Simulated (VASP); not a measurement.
# WSO (P4/nmm) in VASP: single point with PBE

Aim: the single point of WSO with PBE.

Program: VASP 6.6.1. These are calculated values, not measurements. Logs are shortened: lines on timing, memory, paths and dates and some standing lists are left out, and cuts for length are marked.

### 1 The cell of the first run

It takes space group P4/nmm (No. 129, tetragonal). The conventional cell has a = 3.592 Å, b = 3.592 Å, c = 6.256 Å, α = 90.00°, β = 90.00°, γ = 90.00°. Within 2.9 Å of W (site symmetry 4mm) lie 4 O at 2.19 Å and 5 S at 2.73 to 2.74 Å. Within 2.9 Å of O (site symmetry -4m2) lie 4 W at 2.19 Å and 4 O at 2.54 Å and 4 S at 2.89 Å. S (site symmetry 4mm) has 6 W at 2.73 to 3.52 Å and 4 O at 2.89 Å and 8 S at 3.07 to 3.59 Å within 3.6 Å.

### 2 Single point, PBE, non-collinear spin, zero start, spin-orbit coupling

The input, POSCAR:

```
WSO
1.0
    3.5917110000      0.0000000000      0.0000000000
    0.0000000000      3.5917110000      0.0000000000
    0.0000000000      0.0000000000      6.2562880000
W O S
2 2 2
Direct
    0.0000000000      0.5000000000      0.2000000000
    0.5000000000      0.0000000000      0.8000000000
    0.0000000000      0.0000000000      0.0000000000
    0.5000000000      0.5000000000      0.0000000000
    0.0000000000      0.5000000000      0.6380000000
    0.5000000000      0.0000000000      0.3620000000
```

The input, INCAR.step1:

```
PREC = Accurate ; ENCUT = 520
EDIFF = 1E-6 ; ISMEAR = -1
SIGMA = 0.1 ; LREAL = False
LASPH = True ; NELM = 150
ALGO = Normal ; ISIF = 2
LWAVE = False ; LCHARG = True
MAGMOM = 0 0 0 0 0 0 0 0 0 0 0 0 0 0 0 0 0 0 ; LSORBIT = True
GGA_COMPAT = False ; LORBMOM = True
LMAXMIX = 4 ; GGA = PE
NBANDS = 68 ; KPAR = 2
```

The input, KPOINTS.step1:

```
Automatic mesh
0
Gamma
  7 7 4
```

The input, INCAR.step2:

```
PREC = Accurate ; ENCUT = 520
EDIFF = 1E-6 ; ISMEAR = -5
SIGMA = 0.1 ; LREAL = False
LASPH = True ; NELM = 150
ALGO = Normal ; ISIF = 2
LWAVE = False ; LCHARG = False
MAGMOM = 0 0 0 0 0 0 0 0 0 0 0 0 0 0 0 0 0 0 ; LORBIT = 10
LSORBIT = True ; GGA_COMPAT = False
LORBMOM = True ; LMAXMIX = 4
GGA = PE ; NEDOS = 2001
ICHARG = 11 ; KPAR = 2
```

The input, KPOINTS.step2:

```
Automatic mesh
0
Gamma
  11 11 6
```

Potentials or basis: VASP PAW PBE potentials, release 64 (W_sv, O, S).

Command:

```console
$ cat potpaw_PBE.64/W_sv/POTCAR potpaw_PBE.64/O/POTCAR potpaw_PBE.64/S/POTCAR > POTCAR
$ cp INCAR.step1 INCAR
$ cp KPOINTS.step1 KPOINTS
$ mpirun -np 2 vasp_ncl > vasp.out
$ cp INCAR.step2 INCAR
$ cp KPOINTS.step2 KPOINTS
$ mpirun -np 2 vasp_ncl > vasp.out
```

OUTCAR:

```text
PREC = Accurate
   ENCUT = 520
   EDIFF = 1E-6
   ISMEAR = -5
   LREAL = False
   LASPH = True
   NELM = 150
   ISIF = 2
   LORBIT = 10
   LSORBIT = True
   GGA = PE
   ICHARG = 11

 ion  position               nearest neighbor table
   1  0.000  0.500  0.200-   3 2.19   4 2.19   3 2.19   4 2.19   6 2.73   6 2.73   6 2.73   6 2.73
                             5 2.74
   2  0.500  0.000  0.800-   3 2.19   4 2.19   4 2.19   3 2.19   5 2.73   5 2.73   5 2.73   5 2.73
                             6 2.74
   3  0.000  0.000  0.000-   1 2.19   2 2.19   1 2.19   2 2.19
   4  0.500  0.500  0.000-   1 2.19   2 2.19   2 2.19   1 2.19
   5  0.000  0.500  0.638-   2 2.73   2 2.73   2 2.73   2 2.73   1 2.74
   6  0.500  0.000  0.362-   1 2.73   1 2.73   1 2.73   1 2.73   2 2.74

  LATTYP: Found a simple tetragonal cell.
 ALAT       =     3.5917110000
 C/A-ratio  =     1.7418684298

  Lattice vectors:

 A1 = (   3.5917110000,   0.0000000000,   0.0000000000)
 A2 = (   0.0000000000,   3.5917110000,   0.0000000000)
 A3 = (   0.0000000000,   0.0000000000,   6.2562880000)

Analysis of symmetry for initial positions (statically):
=====================================================================
 Subroutine PRICEL returns:
 Original cell was already a primitive cell.

 Routine SETGRP: Setting up the symmetry group for a
 simple tetragonal supercell.

 Subroutine GETGRP returns: Found 16 space group operations
 (whereof  8 operations were pure point group operations)
 out of a pool of 16 trial point group operations.

The static configuration has the point symmetry D_2d.
 The point group associated with its full space group is D_4h.

Analysis of symmetry for dynamics (positions and initial velocities):
=====================================================================
 Subroutine PRICEL returns:
 Original cell was already a primitive cell.

 Routine SETGRP: Setting up the symmetry group for a
 simple tetragonal supercell.

 Subroutine GETGRP returns: Found 16 space group operations
 (whereof  8 operations were pure point group operations)
 out of a pool of 16 trial point group operations.

The dynamic configuration has the point symmetry D_2d.
 The point group associated with its full space group is D_4h.

Analysis of structural, dynamic, and magnetic symmetry:
=====================================================================
 Subroutine PRICEL returns:
 Original cell was already a primitive cell.

 Routine SETGRP: Setting up the symmetry group for a
 simple tetragonal supercell.

 Subroutine GETGRP returns: Found 16 space group operations
 (whereof  8 operations were pure point group operations)
 out of a pool of 16 trial point group operations.

The overall configuration has the point symmetry D_2d.
 The point group associated with its full space group is D_4h.

 Subroutine INISYM returns: Found 16 space group operations
 (whereof  8 operations are pure point group operations),
 and found     1 'primitive' translations

----------------------------------------------------------------------------------------

                                     Primitive cell

  volume of cell :      80.7085

  direct lattice vectors                    reciprocal lattice vectors
     3.591711000  0.000000000  0.000000000     0.278418837  0.000000000  0.000000000
     0.000000000  3.591711000  0.000000000     0.000000000  0.278418837  0.000000000
     0.000000000  0.000000000  6.256288000     0.000000000  0.000000000  0.159839189

  length of vectors
     3.591711000  3.591711000  6.256288000     0.278418837  0.278418837  0.159839189

  position of ions in fractional coordinates (direct lattice)
     0.000000000  0.500000000  0.200000000
     0.500000000  0.000000000  0.800000000
     0.000000000  0.000000000  0.000000000
     0.500000000  0.500000000  0.000000000
     0.000000000  0.500000000  0.638000000
     0.500000000  0.000000000  0.362000000

  ion indices of the primitive-cell ions
   primitive index   ion index
[... 138 lines left out ...]
      3     -66.4047      1.00000
      4     -66.4047      1.00000
      5     -36.4798      1.00000
      6     -36.4798      1.00000
[... 1549 lines left out ...]
     61      11.1028      0.00000
     62      11.1081      0.00000

 [... further k-points ...]

------------------------ aborting loop because EDIFF is reached ----------------------------------------

  FORCE on cell =-STRESS in cart. coord.  units (eV):
  Direction    XX          YY          ZZ          XY          YZ          ZX
  --------------------------------------------------------------------------------------
  -------------------------------------------------------------------------------------
  Total       -7.3105058     -7.3105058     -2.2088332      0.0000000      0.0000000      0.0000000
  in kB     -145.1237549   -145.1237549    -43.8484260      0.0000000      0.0000000      0.0000000
  external PRESSURE =    -111.3653119 kB  Pullay stress =       0.0000000 kB

 VOLUME and BASIS-vectors are now :
 -----------------------------------------------------------------------------
  energy-cutoff  :      520.00
  volume of cell :       80.71
      direct lattice vectors                 reciprocal lattice vectors
     3.591711000  0.000000000  0.000000000     0.278418837  0.000000000  0.000000000
     0.000000000  3.591711000  0.000000000     0.000000000  0.278418837  0.000000000
     0.000000000  0.000000000  6.256288000     0.000000000  0.000000000  0.159839189

 POSITION                                       TOTAL-FORCE (eV/Angst)
 -----------------------------------------------------------------------------------
      0.00000      1.79586      1.25126         0.000000      0.000000      0.432752
      1.79586      0.00000      5.00503        -0.000000      0.000000     -0.432752
      0.00000      0.00000      0.00000        -0.000000     -0.000000      0.000000
      1.79586      1.79586      0.00000        -0.000000      0.000000      0.000000
      0.00000      1.79586      3.99151        -0.000000     -0.000000     -0.514152
      1.79586      0.00000      2.26478         0.000000      0.000000      0.514152
 -----------------------------------------------------------------------------------
    total drift:                                0.000000      0.000000     -0.000000

  FREE ENERGIE OF THE ION-ELECTRON SYSTEM (eV)
  ---------------------------------------------------
  free  energy   TOTEN  =       -48.3382077595 eV

  energy  without entropy=      -48.3382077595  energy(sigma->0) =      -48.33820776

 orbital moment (x)

 # of ion     p       d       tot
 ----------------------------------------
  1         0.000  -0.000  -0.000
  2         0.000  -0.000  -0.000
  3         0.000   0.000   0.000
  4         0.000   0.000   0.000
  5        -0.000   0.000  -0.000
  6        -0.000   0.000  -0.000
 ----------------------------------------
           -0.000  -0.000  -0.000

 orbital moment (y)

 # of ion     p       d       tot
 ----------------------------------------
  1        -0.000  -0.000  -0.000
  2        -0.000  -0.000  -0.000
  3         0.000   0.000   0.000
  4         0.000   0.000   0.000
  5        -0.000   0.000  -0.000
  6         0.000   0.000   0.000
 ----------------------------------------
           -0.000  -0.000  -0.000

 orbital moment (z)

 # of ion     p       d       tot
 ----------------------------------------
  1         0.000  -0.000  -0.000
  2         0.000  -0.000  -0.000
  3         0.000   0.000   0.000
  4         0.000   0.000   0.000
  5         0.000   0.000   0.000
  6         0.000   0.000   0.000
 ----------------------------------------
            0.000  -0.000  -0.000

 Spin-Orbit-Coupling matrix elements

 Ion:    1  E_soc:     -1.7738980
 l=   1
     0.0000000    -0.2205401    -0.2219764
    -0.2205401     0.0000000    -0.2205401
    -0.2219764    -0.2205401     0.0000000
 l=   2
     0.0000000    -0.0148605     0.0000000    -0.0148605    -0.0549424
    -0.0148605     0.0000000    -0.0502598    -0.0126075    -0.0130510
     0.0000000    -0.0502598     0.0000000    -0.0502598     0.0000000
    -0.0148605    -0.0126075    -0.0502598     0.0000000    -0.0130510
    -0.0549424    -0.0130510     0.0000000    -0.0130510     0.0000000
 l=   3
     0.0000000     0.0000000     0.0000000     0.0000000     0.0000000     0.0000000     0.0000000
     0.0000000     0.0000000     0.0000000     0.0000000     0.0000000     0.0000000     0.0000000
     0.0000000     0.0000000     0.0000000     0.0000000     0.0000000     0.0000000     0.0000000
     0.0000000     0.0000000     0.0000000     0.0000000     0.0000000     0.0000000     0.0000000
[... 89 lines left out ...]
 l=   2
     0.0000000     0.0000000     0.0000000     0.0000000     0.0000000
     0.0000000     0.0000000     0.0000000     0.0000000     0.0000000
     0.0000000     0.0000000     0.0000000     0.0000000     0.0000000
     0.0000000     0.0000000     0.0000000     0.0000000     0.0000000
     0.0000000     0.0000000     0.0000000     0.0000000     0.0000000
 l=   3
     0.0000000     0.0000000     0.0000000     0.0000000     0.0000000     0.0000000     0.0000000
     0.0000000     0.0000000     0.0000000     0.0000000     0.0000000     0.0000000     0.0000000
     0.0000000     0.0000000     0.0000000     0.0000000     0.0000000     0.0000000     0.0000000
     0.0000000     0.0000000     0.0000000     0.0000000     0.0000000     0.0000000     0.0000000
     0.0000000     0.0000000     0.0000000     0.0000000     0.0000000     0.0000000     0.0000000
     0.0000000     0.0000000     0.0000000     0.0000000     0.0000000     0.0000000     0.0000000
     0.0000000     0.0000000     0.0000000     0.0000000     0.0000000     0.0000000     0.0000000

 total charge

# of ion       s       p       d       tot
------------------------------------------
    1        2.257   6.208   3.156  11.621
    2        2.257   6.208   3.156  11.621
    3        1.581   3.413   0.000   4.994
    4        1.581   3.413   0.000   4.994
    5        1.369   2.275   0.000   3.644
    6        1.369   2.275   0.000   3.644
--------------------------------------------------
tot         10.413  23.793   6.312  40.518

 magnetization (x)

# of ion       s       p       d       tot
------------------------------------------
    1        0.000   0.000   0.000   0.000
    2        0.000   0.000   0.000   0.000
    3        0.000   0.000   0.000   0.000
    4        0.000   0.000   0.000   0.000
    5       -0.000   0.000   0.000  -0.000
    6        0.000   0.000   0.000   0.000
--------------------------------------------------
tot          0.000   0.000   0.000   0.000

 magnetization (y)

# of ion       s       p       d       tot
------------------------------------------
    1        0.000   0.000  -0.000  -0.000
    2       -0.000   0.000  -0.000  -0.000
    3        0.000  -0.000   0.000  -0.000
    4        0.000   0.000   0.000   0.000
    5        0.000  -0.000   0.000  -0.000
    6        0.000   0.000   0.000   0.000
--------------------------------------------------
tot         -0.000  -0.000  -0.000  -0.000

 magnetization (z)

# of ion       s       p       d       tot
------------------------------------------
    1        0.000   0.000   0.000   0.000
    2        0.000   0.000   0.000   0.000
    3        0.000   0.000   0.000   0.000
    4        0.000  -0.000   0.000   0.000
    5        0.000   0.000   0.000   0.000
    6        0.000   0.000   0.000   0.000
--------------------------------------------------
tot          0.000   0.000   0.000   0.000
```

Wall time 10 min (2 MPI ranks of AMD EPYC 7R43 (Zen 3), shared host); peak memory 0.66 GiB.

Results:

| Item | Value |
| --- | --- |
| Net moment | 0.00 μB per cell |
| Valence electrons inside the program's atomic spheres | W 11.62; O 4.99; S 3.64 |

Moments on the atoms (μB; x, y, z):
```
W   0.00 0.00 0.00
W   0.00 0.00 0.00
O   0.00 0.00 0.00
O   0.00 0.00 0.00
S   0.00 0.00 0.00
S   0.00 0.00 0.00
```
